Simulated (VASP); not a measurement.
# Ge (P6/mmm) in VASP: relaxation of cell and atoms with PBEsol

Aim: the relaxation of cell and atoms of Ge with PBEsol.

Everything below comes from runs of VASP 6.6.1. Logs are shortened: lines on timing, memory, paths and dates and some standing lists are left out, and cuts for length are marked.

**1. The cell of the first run**

The structure is hexagonal, space group P6/mmm (No. 191). The conventional cell has a = 2.126 Å, b = 2.126 Å, c = 1.994 Å, α = 90.00°, β = 90.00°, γ = 120.00°. Within 2.6 Å of Ge (site symmetry 6/mmm) lie 8 Ge at 1.99 to 2.13 Å.

This isn't the form of Ge at room conditions, which is diamond.

**2. Relaxation of cell and atoms, PBEsol, target pressure 470 GPa, at which the enthalpy is minimised**

INCAR

```
SYSTEM = Ge
PREC     = Accurate       ! precision mode
ENCUT    = 600            ! plane-wave cutoff, eV
EDIFF    = 1E-6           ! SCF threshold, eV
ISMEAR   = -1             ! smearing method
SIGMA    = 0.1            ! smearing width, eV
LREAL    = .FALSE.        ! projectors in reciprocal space
LASPH    = .TRUE.         ! aspherical terms in the spheres
NELM     = 100            ! most SCF steps
ALGO     = Normal         ! electronic algorithm
ISIF     = 3              ! what is computed and relaxed
LWAVE    = .FALSE.        ! write WAVECAR
LCHARG   = .FALSE.        ! write CHGCAR
GGA      = PS             ! functional
IBRION   = 2              ! ionic algorithm
NSW      = 32             ! ionic steps
EDIFFG   = -0.005         ! ionic threshold
PSTRESS  = 4700.0
```

KPOINTS

```
Automatic mesh
0
G
  20 20 19
  0 0 0
```

POSCAR

```
Ge
1.0
    2.1263193311      0.0000000000      0.0000000000
   -1.0631596655      1.8414465573      0.0000000000
    0.0000000000      0.0000000000      1.9942209604
Ge
1
Direct
    0.0000000000      0.0000000000      0.0000000000
```

Potentials or basis: VASP PAW PBE potentials, release 64 (Ge_d).

On the command line:

```
$ cat potpaw_PBE.64/Ge_d/POTCAR > POTCAR
$ mpirun -np 1 vasp_std > vasp.out
```

OUTCAR:

```text
SYSTEM = Ge
   PREC = Accurate
   ENCUT = 600
   EDIFF = 1E-6
   ISMEAR = -1
   LREAL = .FALSE.
   LASPH = .TRUE.
   NELM = 100
   ISIF = 3
   GGA = PS
   IBRION = 2
   NSW = 32
   EDIFFG = -0.005
   PSTRESS = 4700.0

 ion  position               nearest neighbor table
   1  0.000  0.000  0.000-

  LATTYP: Found a hexagonal cell.
 ALAT       =     2.1263193311
 C/A-ratio  =     0.9378746321

  Lattice vectors:

 A1 = (   2.1263193311,   0.0000000000,   0.0000000000)
 A2 = (  -1.0631596655,   1.8414465573,   0.0000000000)
 A3 = (   0.0000000000,   0.0000000000,   1.9942209604)

Analysis of symmetry for initial positions (statically):
=====================================================================
 Subroutine PRICEL returns:
 Original cell was already a primitive cell.

 Routine SETGRP: Setting up the symmetry group for a
 hexagonal supercell.

 Subroutine GETGRP returns: Found 24 space group operations
 (whereof 24 operations were pure point group operations)
 out of a pool of 24 trial point group operations.

The static configuration has the point symmetry D_6h.

Analysis of symmetry for dynamics (positions and initial velocities):
=====================================================================
 Subroutine PRICEL returns:
 Original cell was already a primitive cell.

 Routine SETGRP: Setting up the symmetry group for a
 hexagonal supercell.

 Subroutine GETGRP returns: Found 24 space group operations
 (whereof 24 operations were pure point group operations)
 out of a pool of 24 trial point group operations.

The dynamic configuration has the point symmetry D_6h.

 Subroutine INISYM returns: Found 24 space group operations
 (whereof 24 operations are pure point group operations),
 and found     1 'primitive' translations

----------------------------------------------------------------------------------------

                                     Primitive cell

  volume of cell :       7.8084

  direct lattice vectors                    reciprocal lattice vectors
     2.126319331  0.000000000  0.000000000     0.470296246  0.271525664  0.000000000
    -1.063159665  1.841446557  0.000000000     0.000000000  0.543051329  0.000000000
     0.000000000  0.000000000  1.994220960     0.000000000  0.000000000  0.501448947

  length of vectors
     2.126319331  2.126319331  1.994220960     0.543051329  0.543051329  0.501448947

  position of ions in fractional coordinates (direct lattice)
     0.000000000  0.000000000  0.000000000

  ion indices of the primitive-cell ions
   primitive index   ion index
                 1           1

----------------------------------------------------------------------------------------

 KPOINTS: Automatic mesh

Automatic generation of k-mesh.
 Grid dimensions read from file:
 generate k-points for:   20   20   19

 Generating k-lattice:

  Cartesian coordinates                     Fractional coordinates (reciprocal lattice)
     0.023514812  0.013576283  0.000000000     0.050000000  0.000000000  0.000000000
     0.000000000  0.027152566  0.000000000     0.000000000  0.050000000  0.000000000
     0.000000000  0.000000000  0.026392050     0.000000000  0.000000000  0.052631579

  Length of vectors
     0.027152566  0.027152566  0.026392050

  Shift w.r.t. Gamma in fractional coordinates (k-lattice)
     0.000000000  0.000000000  0.000000000

 Subroutine IBZKPT returns following result:
 ===========================================

 Found    440 irreducible k-points:

 Following reciprocal coordinates:
            Coordinates               Weight
  0.000000  0.000000  0.000000      1.000000
  0.050000 -0.000000  0.000000      6.000000
  0.100000 -0.000000  0.000000      6.000000
  0.150000  0.000000  0.000000      6.000000
  0.200000 -0.000000  0.000000      6.000000
  0.250000  0.000000  0.000000      6.000000
[... 16 lines left out ...]
  0.200000  0.100000  0.000000     12.000000
  0.250000  0.100000  0.000000     12.000000
 [... further k-points ...]
   k-points           NKPTS =    440   k-points in BZ     NKDIM =    440   number of bands    NBANDS=     11
   number of dos      NEDOS =    301   number of ions     NIONS =      1
   total plane-waves  NPLWV =   5184
   dimension x,y,z NGX =    18 NGY =   18 NGZ =   16
   dimension x,y,z NGXF=    36 NGYF=   36 NGZF=   32
   ions per type =               1
   NGX,Y,Z   is equivalent  to a cutoff of  14.07, 14.07, 13.34 a.u.
   NGXF,Y,Z  is equivalent  to a cutoff of  28.15, 28.15, 26.68 a.u.
 SYSTEM =  Ge
   PREC   = accura    normal or accurate (medium, high low for compatibility)
   ISTART =      0    job   : 0-new  1-cont  2-samecut
   ICHARG =      2    charge: 1-file 2-atom 10-const
   ISPIN  =      1    spin polarized calculation?
   LNONCOLLINEAR =      F non collinear calculations
   LSORBIT =      F    spin-orbit coupling
   LASPH  =      T    aspherical Exc in radial PAW
   ENCUT  =  600.0 eV  44.10 Ry    6.64 a.u.   4.25  4.25  3.98*2*pi/ulx,y,z
   NELM   =    100;   NELMIN=  2; NELMDL= -5     # of ELM steps
   EDIFF  = 0.1E-05   stopping-criterion for ELM
   LREAL  =      F    real-space projection
   EDIFFG = -.5E-02   stopping-criterion for IOM
   NSW    =     32    number of steps for IOM
   IBRION =      2    ionic relax: 0-MD 1-quasi-New 2-CG
   NFREE  =      1    steps in history (QN), initial steepest desc. (CG)
   ISIF   =      3    stress and relaxation
   ISYM   =      2    0-nonsym 1-usesym 2-fastsym
   POTIM  = 0.5000    time-step for ionic-motion
   TEBEG  =    0.0;   TEEND  =   0.0 temperature during run
   PSTRESS= 4700.0 pullay stress
   NELECT =      14.0000    total number of electrons
   NUPDOWN=      -1.0000    fix difference up-down
   EMIN   =  10.00;   EMAX   =-10.00  energy-range for DOS
   EFERMI =   0.00;   METHOD = LEGACY
   ISMEAR =    -1;   SIGMA  =   0.10  broadening in eV -4-tet -1-fermi 0-gaus
   EFERMI_NEDOS =   21; number of points for ismear=-14 and -15
   IALGO  =     38    algorithm
   IMIX   =      4    mixing-type and parameters
     AMIX     =   0.40;   BMIX     =  1.00
     AMIX_MAG =   1.60;   BMIX_MAG =  1.00
  volume/ion in A,a.u.               =       7.81        52.69
  Fermi-wavevector in a.u.,A,eV,Ry     =   1.988828  3.758340 53.816982  3.955437
  Thomas-Fermi vector in A             =   3.007132
   LORBIT       =      0    0 simple, 1 ext, 2 COOP (PROOUT), +10 PAW based schemes
   GGA     = PS    functional components
   LHFCALC =     F    Hartree Fock is set to
   AEXX    =    0.0000 exact exchange contribution
   IVDW    =     0    specifies the selected vdW correction
   LEPSILON=     F    determine dielectric tensor
   LRPA    =     F    only Hartree local field effects (RPA)
 conjugate gradient relaxation of ions
 non-spin polarized calculation
  energy-cutoff  :      600.00
  volume of cell :        7.81
 maximum number of plane-waves:       284
 NGX is ok and might be reduce to    18

--------------------------------------- Ionic step        1  -------------------------------------------

 number of electron      14.0000004 magnetization

 Free energy of the ion-electron system (eV)
  ---------------------------------------------------
  ext. energy  EPLUGINS =         0.00000000
  ---------------------------------------------------
  free energy    TOTEN  =         2.32476983 eV

  energy without entropy =        2.33047629  energy(sigma->0) =        2.32762306

------------------------ aborting loop because EDIFF is reached ----------------------------------------

  FORCE on cell =-STRESS in cart. coord.  units (eV):
  Direction    XX          YY          ZZ          XY          YZ          ZX
  --------------------------------------------------------------------------------------
  -------------------------------------------------------------------------------------
  Total       23.0802659     23.0802659     23.3552765      0.0000000     -0.0000000     -0.0000000
  in kB     4735.7689655   4735.7689655   4792.1975424      0.0000001     -0.0000000     -0.0000000
  external PRESSURE =      54.5784911 kB  Pullay stress =    4700.0000000 kB
[... 90 lines left out ...]
  FREE ENERGIE OF THE ION-ELECTRON SYSTEM (eV)
  ---------------------------------------------------
  free  energy   TOTEN  =         2.2388680103 eV

  energy  without entropy=        2.2446535768  energy(sigma->0) =        2.24176079

  enthalpy is  TOTEN    =        25.2300919695 eV   P V=       22.9912239591

[... ionic steps 4 to 8 ...]

--------------------------------------- Ionic step        9  -------------------------------------------

 number of electron      14.0000003 magnetization

------------------------ aborting loop because EDIFF is reached ----------------------------------------

  FORCE on cell =-STRESS in cart. coord.  units (eV):
  Direction    XX          YY          ZZ          XY          YZ          ZX
  --------------------------------------------------------------------------------------
  -------------------------------------------------------------------------------------
  Total       22.9841617     22.9841617     22.9733130      0.0000000     -0.0000000      0.0000000
  in kB     4700.1570039   4700.1570040   4697.9385061      0.0000002     -0.0000000      0.0000000
  external PRESSURE =      -0.5824953 kB  Pullay stress =    4700.0000000 kB
[... 59 lines left out ...]
  enthalpy is  TOTEN    =        25.2300605114 eV   P V=       22.9825577913

--------------------------------------- Ionic step       11  -------------------------------------------

 number of electron      14.0000003 magnetization

 Free energy of the ion-electron system (eV)
  ---------------------------------------------------
  ext. energy  EPLUGINS =         0.00000000
  ---------------------------------------------------
  free energy    TOTEN  =         2.24733356 eV

  energy without entropy =        2.25313766  energy(sigma->0) =        2.25023561

 E-fermi :  21.8484     XC(G=0): -16.6997

 val. band max:       21.8365010971   @ k =   0.4000   0.2000   0.4737
 cond. band min:      21.8885329971   @ k =   0.5000   0.0000   0.4737
 fundamental gap:      0.0520319001
 Fermi energy:        21.8484362607

 k-point     1 :       0.0000    0.0000    0.0000
  band No.  band energies     occupation
      1      -7.1424      2.00000
      2      -6.0185      2.00000
      3      -6.0185      2.00000
      4      -4.8013      2.00000
      5      -4.8013      2.00000
      6      -3.2969      2.00000
      7      33.1603      0.00000
      8      37.2261      0.00000
      9      39.2190      0.00000
     10      39.7278      0.00000
     11      39.7278      0.00000
[... 309 lines left out ...]
 k-point    24 :       0.2500    0.1000    0.0000
  band No.  band energies     occupation
      1      -6.8081      2.00000
      2      -6.3626      2.00000
      3      -5.3037      2.00000
      4      -5.1991      2.00000
      5      -4.9119      2.00000
      6       1.4404      2.00000
      7      20.3339      2.00000
      8      26.6103      0.00000
      9      38.3748      0.00000
     10      39.0214      0.00000
     11      42.1253      0.00000

 [... further k-points ...]
[... 5 lines left out ...]
  --------------------------------------------------------------------------------------
  -------------------------------------------------------------------------------------
  Total       22.9853712     22.9853712     22.9857367      0.0000000      0.0000000      0.0000000
  in kB     4700.5407491   4700.5407492   4700.6154979      0.0000002      0.0000000      0.0000000
  external PRESSURE =       0.5656654 kB  Pullay stress =    4700.0000000 kB
[... 16 lines left out ...]
  FREE ENERGIE OF THE ION-ELECTRON SYSTEM (eV)
  ---------------------------------------------------
  free  energy   TOTEN  =         2.2473335597 eV

  energy  without entropy=        2.2531376620  energy(sigma->0) =        2.25023561

  enthalpy is  TOTEN    =        25.2300605330 eV   P V=       22.9827269733

 reached required accuracy - stopping structural energy minimisation
```

It took 3.7 min on 1 thread of Intel Xeon Platinum 8375C at 2.90GHz (Ice Lake), shared host; peak memory 0.17 GiB.

Results:

```
Free energy                                                : 2.2473 eV
Relaxed volume                                             : 7.83 Å³/atom
Relaxed cell                                               : a = 2.127 Å, b = 2.127 Å, c = 1.999 Å, α = 90.00°, β = 90.00°, γ = 120.00°
Space group after relaxing (to 0.1 Å)                      : P6/mmm (No. 191)
Energy change on relaxing (the run minimises the enthalpy) : -77.4 meV/atom
Ionic steps                                                : 11
Pressure after relaxing                                    : 470.1 GPa
Band gap on the k mesh                                     : zero (bands 7 and 8 overlap by 18.92 eV)
```

Step by step:
| step | energy change (eV) | largest force (eV/Å) | pressure (GPa) | volume (Å³) |
| --- | --- | --- | --- | --- |
| 1 | 0.0000 | 0.0000 | 475.46 | 7.81 |
| 2 | -0.8393 | 0.0000 | 415.99 | 8.11 |
| 3 | -0.0859 | 0.0000 | 469.47 | 7.84 |
| 4 | -0.0842 | 0.0000 | 469.52 | 7.84 |
| 5 | -0.0440 | 0.0000 | 471.90 | 7.82 |
| 6 | -0.0766 | 0.0000 | 470.35 | 7.83 |
| 7 | -0.1092 | 0.0000 | 467.94 | 7.85 |
| 8 | -0.0793 | 0.0000 | 469.72 | 7.84 |
| 9 | -0.0781 | 0.0000 | 469.94 | 7.83 |
| 10 | -0.0773 | 0.0000 | 470.09 | 7.83 |
| 11 | -0.0774 | 0.0000 | 470.06 | 7.83 |

Final structure:
```cif
data_structure
_symmetry_space_group_name_H-M 'P 1'
_symmetry_Int_Tables_number 1
_cell_length_a 2.1272
_cell_length_b 2.1272
_cell_length_c 1.9992
_cell_angle_alpha 90.000
_cell_angle_beta 90.000
_cell_angle_gamma 120.000
_cell_volume 7.83
loop_
_atom_site_label
_atom_site_type_symbol
_atom_site_fract_x
_atom_site_fract_y
_atom_site_fract_z
_atom_site_occupancy
Ge1 Ge 0.00000 0.00000 0.00000 1
```

Caveat: the cell is relaxed towards a set pressure, so the run minimises the enthalpy, not the energy; the PAW data sets were made with another functional, which shifts forces and pressure a little.

The gap in the log of VASP goes by the Fermi energy; the results here count the filled bands.